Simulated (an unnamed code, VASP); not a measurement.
CsRe3 in VASP and in the unnamed code

```xyz
4
Lattice="4.8635 0.0000 0.0000 0.0000 4.8635 0.0000 0.0000 0.0000 3.0130" Properties=species:S:1:pos:R:3 pbc="T T T"
Cs    0.0000    0.0000    0.0000
Re    0.0000    2.4317    1.5065
Re    2.4317    0.0000    1.5065
Re    2.4317    2.4317    0.0000
```

Alike in both runs: functional PBE; k mesh 4 × 4 × 4; occupations gaussian, width 0.1 eV; no spin polarisation.

The unnamed code relaxed the structure, and its values are those at the end. VASP's run is a single point on that final structure, the one shown.

|  | VASP | unnamed code |
| --- | --- | --- |
| version | VASP 6.6.1 | unnamed code |
| potentials or method | VASP PAW PBE potentials, release 64 (Cs_sv, Re) | scalar-relativistic, plane waves, PAW |
| plane-wave cutoff (eV) | 520 | 420 |
| valence electrons in the cell | 30 | 54 |

|  | VASP | unnamed code | unnamed code less VASP |
| --- | --- | --- | --- |
| gap on the k mesh at the Fermi level (eV) | none | none | - |
| pressure (GPa) | 2.5 | 0.2 | -2.34 |

A gap of «none» marks a metal or a gap that the smearing closes. The functional is the same, so the differences come from potentials, cutoffs and numerics. VASP's potentials hold 30 valence electrons a cell and the unnamed code's 54, so a difference there can come from the potentials and not from the codes.

The k mesh is coarse, so the values compare programs but aren't converged. Spin-orbit coupling is off throughout.

Run times:

|  | VASP | unnamed code |
| --- | --- | --- |
| wall time | not given | 23 s |
| run on | 1 core | 1 thread |
| processor | Intel Xeon 8259CL | Intel Xeon 6975P-C (Granite Rapids) |
| launch command | `mpirun -np 1 vasp_std > vasp.out` | `dft run input.yaml --threads 1 --pin off --max-ram 2560MiB --backend cpu --events-out ev --progress --plain --runs-dir out` |

Each time is that of a single run on a host shared with other jobs, which can slow it. The unnamed code's time covers its whole relaxation, of 13 steps. The unnamed code was a development build.
